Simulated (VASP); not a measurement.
# H3CS2N: single point with PBE

System: H3CS2N.

```
S C N H
1.0
     8.22290    0.00000    0.00000
     0.00000    8.22290    0.00000
     0.00000    0.00000    8.22290
S C N H
8 4 4 12
Direct
  0.22561 0.15611 0.83046
  0.35829 0.24092 0.48090
  0.56856 0.84833 0.53840
  0.78256 0.04442 0.78500
  0.65862 0.56007 0.25545
  0.90080 0.83584 0.14170
  0.14872 0.71365 0.72082
  0.89726 0.44627 0.61940
  0.29021 0.18810 0.65187
  0.66630 0.94541 0.67096
  0.77653 0.69343 0.19347
  0.02866 0.58369 0.66525
  0.55247 0.48192 0.84999
  0.66455 0.18421 0.22340
  0.29648 0.70026 0.16664
  0.07332 0.28905 0.18562
  0.43463 0.47944 0.89765
  0.60899 0.56498 0.91879
  0.54877 0.53308 0.73549
  0.77630 0.14311 0.21771
  0.60837 0.09196 0.29233
  0.61499 0.18631 0.10271
  0.36622 0.78284 0.21721
  0.32509 0.69694 0.04368
  0.17452 0.71071 0.18192
  0.17774 0.35588 0.20459
  0.99901 0.38433 0.16053
  0.04874 0.25090 0.30765
```

* Program: VASP 6.6.1
* Task: single point
* Functional: PBE
* Potentials or basis: VASP PAW PBE potentials, release 64 (S, C, N, H)
* Cutoff: 520 eV
* k mesh: 1 × 1 × 1
* Occupations: fermi-dirac, width 0.02 eV
* Spin: no spin polarisation

```yaml
Pressure: -0.6 GPa
Largest_force: 3.625 eV/Å
```

Forces on the atoms (eV/Å):
```
S    0.344  0.020 -1.188
S   -0.256 -0.388  0.818
S    0.073  0.180  0.633
S   -0.666 -0.413 -0.289
S    0.023  0.028 -0.230
S   -1.207 -1.370  0.362
S    1.006  1.079  0.292
S    1.468  1.475  0.399
C   -0.068  0.439  0.561
C    0.591  0.211 -0.315
C    1.200  1.318 -0.142
C   -2.456 -2.568 -0.718
N   -1.119 -0.245 -0.348
N   -2.691 -0.187 -0.513
N    0.008 -1.927 -1.767
N    0.580 -0.140  1.614
H    0.702 -0.089 -0.615
H    0.632  0.538  0.553
H   -0.257 -0.272  0.359
H    2.023 -0.374 -0.492
H    0.036  0.878 -0.813
H    0.704 -0.253  1.712
H    0.491  1.343  0.914
H   -0.355  0.051  0.761
H   -0.124  0.489  0.148
H    0.279 -0.385 -0.167
H   -0.910 -0.009  0.033
H   -0.050  0.573 -1.561
```

Stress tensor (GPa, compression positive):
```
 0.40 -1.13  0.52
-1.13 -0.30  0.91
 0.52  0.91 -1.81
```

Levels at points of the mesh, in eV from the Fermi level:
| k point | band 44 | band 45 | band 46 | band 47 | band 48 | band 49 | band 50 | band 51 | band 52 | band 53 |
| --- | --- | --- | --- | --- | --- | --- | --- | --- | --- | --- |
| (0.00, 0.00, 0.00) | -0.85 | -0.75 | -0.65 | -0.53 | -0.50 | 2.48 | 2.60 | 2.68 | 2.74 | 2.92 |

Wall time 62 s on 1 thread of Intel Xeon 8481C (shared host), peak memory 0.61 GiB.

Caveat: the k points lie up to 0.76 Å⁻¹ apart.
